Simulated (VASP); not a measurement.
# Al15InN15 (a cell with a defect) in VASP: single point with PBE

Aim: the single point of Al15InN15 (a cell with a defect) with PBE.

Everything below comes from runs of VASP 6.6.1. Logs are shortened: lines on timing, memory, paths and dates and some standing lists are left out, and cuts for length are marked.

**1. The cell of the first run**

The cell holds a defect, 31 atoms: a = 6.260 Å, b = 6.260 Å, c = 10.035 Å, α = 90.00°, β = 90.00°, γ = 120.00°.

**2. Single point, PBE, collinear spin**

INCAR reads:

```
SYSTEM = Al15InN15
PREC = Accurate ; ENCUT = 520
EDIFF = 1E-6 ; ISMEAR = -1
SIGMA = 0.01 ; LREAL = Auto
LASPH = .True. ; NELM = 200
ALGO = Normal ; ISIF = 2
LWAVE = .False. ; LCHARG = .True.
ISPIN = 2 ; MAGMOM = 0.03 0 0 0 0 0 0 0 0 0 0 0 0 0 0 0.05 0.05 0 0.07 0 0.01 0.01 0.01 0 0.01 0.01 0.01 0 0 0 0.01
LORBIT = 11 ; NUPDOWN = 1.0
GGA = PE ; LELF = .True.
LVHAR = .True. ; NBANDS = 92
GGA_COMPAT = .False.
```

KPOINTS reads:

```
regular mesh
0
Gamma
  1 1 1
  0 0 0
```

POSCAR reads:

```
Al15InN15
1.0
    6.2595139102      0.0000000601      0.0000000000
   -3.1297570100      5.4208980298      0.0000000000
    0.0000000000      0.0000000000     10.0348065900
Al In N
15 1 15
Direct
    0.3234760630      0.1764235761      0.2081211573
    0.3356410438      0.1642582423      0.7571536860
    0.1609705531      0.3389084271      0.9743409435
    0.3289553412      0.6712737356      0.2391311937
    0.1601476899      0.8116716549      0.5077936925
    0.3388309823      0.6708164544      0.7578656178
    0.1626019199      0.8298093519      0.9991708129
    0.8286036204      0.1709384713      0.2391163657
    0.6881972303      0.3397299867      0.5078087614
    0.8290780541      0.1610653613      0.7578731418
    0.6700697178      0.3372831132      0.9991614877
    0.8311063111      0.6688045353      0.2492147215
    0.6639564871      0.8359143147      0.4975230100
    0.8326600496      0.6672749310      0.7495908845
    0.6658706002      0.8340043513      1.0027333585
    0.2121738935      0.2876734193      0.4736933979
    0.1542965997      0.3455756419      0.1731456958
    0.3360377442      0.1638401390      0.9558245237
    0.1665475611      0.3333456639      0.7547237128
    0.3404919744      0.6832713665      0.4326689728
    0.1583908827      0.8348624706      0.1892934400
    0.3418676314      0.6836605594      0.9470780438
    0.1680973462      0.8299129267      0.6954623107
    0.8166438494      0.1593898073      0.4326825085
    0.6650430138      0.3415247057      0.1892865998
    0.8162171407      0.1580094834      0.9470827537
    0.6700170020      0.3318222710      0.6954887024
    0.8328860026      0.6670370806      0.4458717025
    0.6666481223      0.8332534380      0.1941192822
    0.8317413579      0.6681419536      0.9395115287
    0.6662993048      0.8336207048      0.6879072923
```

Potentials or basis: VASP PAW PBE potentials, release 64 (Al, In_d, N).

Run with:

```console
cat potpaw_PBE.64/Al/POTCAR potpaw_PBE.64/In_d/POTCAR potpaw_PBE.64/N/POTCAR > POTCAR
mpirun -np 1 vasp_gam > vasp.out
```

OUTCAR:

```text
SYSTEM = Al15InN15
   PREC = Accurate
   ENCUT = 520
   EDIFF = 1E-6
   ISMEAR = -1
   LREAL = Auto
   LASPH = .True.
   NELM = 200
   ISIF = 2
   ISPIN = 2
   LORBIT = 11
   NUPDOWN = 1.0
   GGA = PE

 ion  position               nearest neighbor table
   1  0.323  0.176  0.208-  21 1.86  25 1.86  17 1.87  18 2.54  11 2.82   7 2.82  16 2.93   3 2.93
                             4 3.10   8 3.10  12 3.16  12 3.16   8 3.19   4 3.19
   2  0.336  0.164  0.757-  19 1.83  23 1.92  27 1.92  18 1.99   3 2.89  11 3.03   7 3.03  10 3.10
                             6 3.10  14 3.13  14 3.13  16 3.14   9 3.15   5 3.15   6 3.16  10 3.16
   3  0.161  0.339  0.974-  22 1.89  26 1.89  18 1.91  17 2.00  19 2.20  10 2.82   6 2.82   2 2.89
                             1 2.93   7 3.08  11 3.08  15 3.14  15 3.14  11 3.20   7 3.20   8 3.21
   4  0.329  0.671  0.239-  21 1.88  29 1.89  17 1.89  20 1.94   7 2.98  15 2.99   1 3.10  12 3.11
                             8 3.13   8 3.13  12 3.15  13 3.17  16 3.18   5 3.18   1 3.19   3 3.21
   5  0.160  0.812  0.508-  20 1.84  28 1.88  23 1.89  16 2.85   9 2.95  14 3.01   6 3.05  13 3.08
                             2 3.15  12 3.15   4 3.18  13 3.19   9 3.31  16 3.47
   6  0.339  0.671  0.758-  19 1.83  23 1.89  22 1.90  31 1.91   3 2.82   7 3.03  15 3.03   5 3.05
                            10 3.07   2 3.10  14 3.10  13 3.15  14 3.16   2 3.16  10 3.19  16 3.55
   7  0.163  0.830  0.999-  22 1.84  18 1.86  30 1.89  21 1.91   1 2.82   4 2.98   6 3.03   2 3.03
                            14 3.08   3 3.08  11 3.08  12 3.09  15 3.12  15 3.14  11 3.18   3 3.20
   8  0.829  0.171  0.239-  25 1.88  29 1.89  17 1.89  24 1.94  11 2.98  15 2.99   1 3.10  12 3.11
                             4 3.13   4 3.13  12 3.15  13 3.17  16 3.18   9 3.18   1 3.19   3 3.21
   9  0.688  0.340  0.508-  24 1.84  28 1.88  27 1.89  16 2.85   5 2.95  14 3.01  10 3.05  13 3.08
                             2 3.15  12 3.15   8 3.18  13 3.19   5 3.31  16 3.47
  10  0.829  0.161  0.758-  19 1.83  27 1.89  26 1.90  31 1.91   3 2.82  11 3.03  15 3.03   9 3.05
                             6 3.07   2 3.10  14 3.10  13 3.15  14 3.16   2 3.16   6 3.19  16 3.55
  11  0.670  0.337  0.999-  26 1.84  18 1.86  30 1.89  25 1.91   1 2.82   8 2.98  10 3.03   2 3.03
                            14 3.08   3 3.08   7 3.08  12 3.09  15 3.12  15 3.14   7 3.18   3 3.20
  12  0.831  0.669  0.249-  29 1.87  25 1.87  21 1.87  28 1.97  15 3.05  13 3.08   7 3.09  11 3.09
                             4 3.11   8 3.11   5 3.15   9 3.15   4 3.15   8 3.15   1 3.16   1 3.16
  13  0.664  0.836  0.498-  20 1.87  24 1.87  28 1.90  31 1.91  12 3.08   5 3.08   9 3.08  14 3.12
                             6 3.15  10 3.15   4 3.17   8 3.17  16 3.18  16 3.18   9 3.19   5 3.19
  14  0.833  0.667  0.750-  23 1.90  27 1.90  30 1.91  31 1.91   5 3.01   9 3.01   7 3.08  11 3.08
                            10 3.10   6 3.10  15 3.12  13 3.12   2 3.13   2 3.13   6 3.16  10 3.16
  15  0.666  0.834  0.003-  26 1.84  22 1.84  30 1.91  29 1.92   8 2.99   4 2.99   6 3.03  10 3.03
                            12 3.05  14 3.12  11 3.12   7 3.12   7 3.14  11 3.14   3 3.14   3 3.14
  16  0.212  0.288  0.474-  24 2.23  20 2.23   5 2.85   9 2.85  19 2.86   1 2.93   2 3.14   4 3.18
                             8 3.18  13 3.18  13 3.18   9 3.47   5 3.47  10 3.55   6 3.55
  17  0.154  0.346  0.173-   1 1.87   8 1.89   4 1.89   3 2.00
  18  0.336  0.164  0.956-  11 1.86   7 1.86   3 1.91   2 1.99   1 2.54
  19  0.167  0.333  0.755-  10 1.83   6 1.83   2 1.83   3 2.20  16 2.86
  20  0.340  0.683  0.433-   5 1.84  13 1.87   4 1.94  16 2.23
  21  0.158  0.835  0.189-   1 1.86  12 1.87   4 1.88   7 1.91
  22  0.342  0.684  0.947-   7 1.84  15 1.84   3 1.89   6 1.90
  23  0.168  0.830  0.695-   5 1.89   6 1.89  14 1.90   2 1.92
  24  0.817  0.159  0.433-   9 1.84  13 1.87   8 1.94  16 2.23
  25  0.665  0.342  0.189-   1 1.86  12 1.87   8 1.88  11 1.91
  26  0.816  0.158  0.947-  11 1.84  15 1.84   3 1.89  10 1.90
  27  0.670  0.332  0.695-   9 1.89  10 1.89  14 1.90   2 1.92
  28  0.833  0.667  0.446-   5 1.88   9 1.88  13 1.90  12 1.97
  29  0.667  0.833  0.194-  12 1.87   8 1.89   4 1.89  15 1.92
  30  0.832  0.668  0.940-  11 1.89   7 1.89  14 1.91  15 1.91
  31  0.666  0.834  0.688-  14 1.91  10 1.91   6 1.91  13 1.91

  LATTYP: Found a hexagonal cell.
 ALAT       =     6.2595139102
 C/A-ratio  =     1.6031287308

  Lattice vectors:

 A1 = (   6.2595139102,   0.0000000601,   0.0000000000)
 A2 = (  -3.1297570100,   5.4208980298,   0.0000000000)
 A3 = (   0.0000000000,   0.0000000000,  10.0348065900)

Analysis of symmetry for initial positions (statically):
=====================================================================
 Subroutine PRICEL returns:
 Original cell was already a primitive cell.

 Routine SETGRP: Setting up the symmetry group for a
 hexagonal supercell.

 Subroutine GETGRP returns: Found  1 space group operations
 (whereof  1 operations were pure point group operations)
 out of a pool of 24 trial point group operations.

The static configuration has the point symmetry C_1 .

Analysis of symmetry for dynamics (positions and initial velocities):
=====================================================================
 Subroutine PRICEL returns:
 Original cell was already a primitive cell.

 Routine SETGRP: Setting up the symmetry group for a
 hexagonal supercell.

 Subroutine GETGRP returns: Found  1 space group operations
 (whereof  1 operations were pure point group operations)
 out of a pool of 24 trial point group operations.

[... 142 lines left out ...]
   ISPIN  =      2    spin polarized calculation?
   LNONCOLLINEAR =      F non collinear calculations
   LSORBIT =      F    spin-orbit coupling
   LASPH  =      T    aspherical Exc in radial PAW
   ENCUT  =  520.0 eV  38.22 Ry    6.18 a.u.  11.64 11.64 18.66*2*pi/ulx,y,z
   NELM   =    200;   NELMIN=  2; NELMDL= -5     # of ELM steps
   EDIFF  = 0.1E-05   stopping-criterion for ELM
   LREAL  =      T    real-space projection
   EDIFFG = 0.1E-04   stopping-criterion for IOM
   NSW    =      0    number of steps for IOM
   IBRION =     -1    ionic relax: 0-MD 1-quasi-New 2-CG
   NFREE  =      0    steps in history (QN), initial steepest desc. (CG)
   ISIF   =      2    stress and relaxation
   ISYM   =      2    0-nonsym 1-usesym 2-fastsym
   POTIM  = 0.5000    time-step for ionic-motion
   TEBEG  =    0.0;   TEEND  =   0.0 temperature during run
   PSTRESS=    0.0 pullay stress
   NELECT =     133.0000    total number of electrons
   NUPDOWN=       1.0000    fix difference up-down
   EMIN   =  10.00;   EMAX   =-10.00  energy-range for DOS
   EFERMI =   0.00;   METHOD = LEGACY
   ISMEAR =    -1;   SIGMA  =   0.01  broadening in eV -4-tet -1-fermi 0-gaus
   EFERMI_NEDOS =   21; number of points for ismear=-14 and -15
   IALGO  =     38    algorithm
   IMIX   =      4    mixing-type and parameters
     AMIX     =   0.40;   BMIX     =  1.00
     AMIX_MAG =   1.60;   BMIX_MAG =  1.00
  volume/ion in A,a.u.               =      10.98        74.12
  Fermi-wavevector in a.u.,A,eV,Ry     =   1.196699  2.261434 19.484762  1.432090
  Thomas-Fermi vector in A             =   2.332633
   LORBIT       =     11    0 simple, 1 ext, 2 COOP (PROOUT), +10 PAW based schemes
   GGA     = PE    functional components
   LHFCALC =     F    Hartree Fock is set to
   AEXX    =    0.0000 exact exchange contribution
   IVDW    =     0    specifies the selected vdW correction
   LEPSILON=     F    determine dielectric tensor
   LRPA    =     F    only Hartree local field effects (RPA)
 spin polarized calculation
  energy-cutoff  :      520.00
  volume of cell :      340.50
 maximum number of plane-waves:      4582
 NGX is ok and might be reduce to    48
   NGX = 23   NGY = 23   NGZ = 37

 number of electron     132.9999997 magnetization       0.9999351

 Free energy of the ion-electron system (eV)
  ---------------------------------------------------
  ext. energy  EPLUGINS =         0.00000000
  ---------------------------------------------------
  free energy    TOTEN  =      -213.75000754 eV

  energy without entropy =     -213.75000754  energy(sigma->0) =     -213.75000754

 E-fermi :   6.5749     XC(G=0): -10.8138

 val. band max:        9.0172444568   @ k =   0.0000   0.0000   0.0000
 cond. band min:       9.6888918736   @ k =   0.0000   0.0000   0.0000
 fundamental gap:      0.6716474168
 Fermi energy:         9.2587504532

 spin component 1

 k-point     1 :       0.0000    0.0000    0.0000
  band No.  band energies     occupation
      1      -8.9081      1.00000
      2      -8.1197      1.00000
      3      -8.0259      1.00000
      4      -7.5952      1.00000
      5      -7.1400      1.00000
      6      -6.9464      1.00000
[... 70 lines left out ...]
     77      12.0193      0.00000
     78      12.0997      0.00000
 Fermi energy:         6.5748565656

 spin component 2

 k-point     1 :       0.0000    0.0000    0.0000
  band No.  band energies     occupation
      1      -8.8852      1.00000
      2      -8.1098      1.00000
      3      -7.9964      1.00000
      4      -7.5851      1.00000
      5      -7.1219      1.00000
      6      -6.9249      1.00000
[... 70 lines left out ...]
     77      12.0640      0.00000
     78      12.2100      0.00000
 [bands above 78 left out]

------------------------ aborting loop because EDIFF is reached ----------------------------------------

  FORCE on cell =-STRESS in cart. coord.  units (eV):
  Direction    XX          YY          ZZ          XY          YZ          ZX
  --------------------------------------------------------------------------------------
  -------------------------------------------------------------------------------------
  Total       16.1117074     18.1696415     -0.9843413      1.7877095     -1.3739786      2.3914001
  in kB       75.8108374     85.4940884     -4.6316466      8.4117562     -6.4650173     11.2523174
  external PRESSURE =      52.2244264 kB  Pullay stress =       0.0000000 kB

 VOLUME and BASIS-vectors are now :
 -----------------------------------------------------------------------------
  energy-cutoff  :      520.00
  volume of cell :      340.50
      direct lattice vectors                 reciprocal lattice vectors
     6.259513910  0.000000060  0.000000000     0.159756813  0.092235641  0.000000000
    -3.129757010  5.420898030  0.000000000    -0.000000002  0.184471279  0.000000000
     0.000000000  0.000000000 10.034806590     0.000000000  0.000000000  0.099653141

 POSITION                                       TOTAL-FORCE (eV/Angst)
 -----------------------------------------------------------------------------------
      1.47264      0.95637      2.08846         0.007294     -0.004175     -0.009931
      1.58686      0.89043      7.59789         0.006132     -0.002174      0.015054
     -0.05310      1.83719      9.77732         0.008602     -0.004426      0.000655
     -0.04182      3.63891      2.39964        -0.004535      0.001125     -0.002139
     -1.53789      4.39999      5.09561        -0.014535     -0.007474      0.001243
      0.02142      3.63643      7.60503         0.000656      0.004091      0.000931
[... 23 lines left out ...]
      3.11517      3.62193      9.42782         0.007332     -0.003182      0.006499
      1.56168      4.51897      6.90302        -0.004622      0.001243     -0.003961
 -----------------------------------------------------------------------------------
    total drift:                               -0.017741      0.005000      0.011407

  FREE ENERGIE OF THE ION-ELECTRON SYSTEM (eV)
  ---------------------------------------------------
  free  energy   TOTEN  =      -213.7500075407 eV

  energy  without entropy=     -213.7500075406  energy(sigma->0) =     -213.75000754

 total charge

# of ion       s       p       d       tot
------------------------------------------
    1        0.345   0.443   0.000   0.788
    2        0.338   0.434   0.000   0.772
    3        0.321   0.441   0.000   0.762
    4        0.338   0.440   0.000   0.778
    5        0.375   0.423   0.000   0.798
    6        0.347   0.455   0.000   0.802
[... 23 lines left out ...]
   30        1.198   2.682   0.000   3.880
   31        1.197   2.667   0.000   3.863
--------------------------------------------------
tot         24.163  47.414   9.901  81.478

 magnetization (x)

# of ion       s       p       d       tot
------------------------------------------
    1        0.021   0.035   0.000   0.056
    2        0.000   0.002   0.000   0.002
    3        0.000   0.009   0.000   0.009
    4       -0.000   0.001   0.000   0.000
    5       -0.001   0.001   0.000  -0.001
    6       -0.001   0.001   0.000   0.000
[... 23 lines left out ...]
   30        0.000   0.002   0.000   0.002
   31        0.001   0.008   0.000   0.009
--------------------------------------------------
tot          0.060   0.340   0.010   0.410
```

Wall time 2.2 min (1 thread of Intel Xeon 8481C, shared host); peak memory 0.56 GiB.

Results:

| Quantity | Value |
| --- | --- |
| Free energy | -213.7500 eV |
| Pressure | 5.2 GPa |
| Largest force | 0.024 eV/Å |
| Net moment | 1.00 μB per cell |
| Site moments | Al +0.06, +0.00, +0.01, -0.00 (each value once); In +0.16; N +0.04, +0.00, +0.07, -0.00, +0.01 (each value once) μB |
| Valence electrons inside the program's atomic spheres | Al 0.79, 0.77, 0.76, 0.78, 0.80, 0.81 (each value once); In 11.49; N 3.87, 3.88, 3.81, 3.90, 3.92, 3.85, 3.89, 3.86 (each value once) |

Forces in eV/Å, atoms in the order of the input:
```
Al   0.007 -0.004 -0.010
Al   0.006 -0.002  0.015
Al   0.009 -0.004  0.001
Al  -0.005  0.001 -0.002
Al  -0.015 -0.007  0.001
Al   0.001  0.004  0.001
Al   0.003  0.015 -0.002
Al  -0.004  0.004  0.000
Al   0.000  0.018  0.001
Al  -0.002 -0.002  0.000
Al  -0.011 -0.009 -0.002
Al   0.004 -0.002 -0.001
Al   0.005 -0.002 -0.009
Al  -0.003  0.001  0.007
Al  -0.005  0.003 -0.002
In   0.019 -0.013  0.005
N   -0.007  0.005  0.008
N    0.000  0.000 -0.005
N   -0.002  0.002 -0.013
N    0.009  0.011 -0.005
N    0.000 -0.001  0.005
N   -0.002 -0.007  0.001
N    0.005  0.004  0.003
N   -0.009 -0.012 -0.006
N    0.000  0.000  0.005
N    0.005  0.006  0.001
N   -0.003 -0.006  0.001
N   -0.007  0.001 -0.012
N   -0.002  0.000  0.011
N    0.007 -0.003  0.006
N   -0.005  0.001 -0.004
```

Caveat: the k points lie up to 1.16 Å⁻¹ apart, too coarse for converged energies, forces and pressures; spin-orbit coupling is left out, which moves the levels of the heavy elements; the total moment is fixed, so each spin has its own Fermi level and the state may be an excited one.
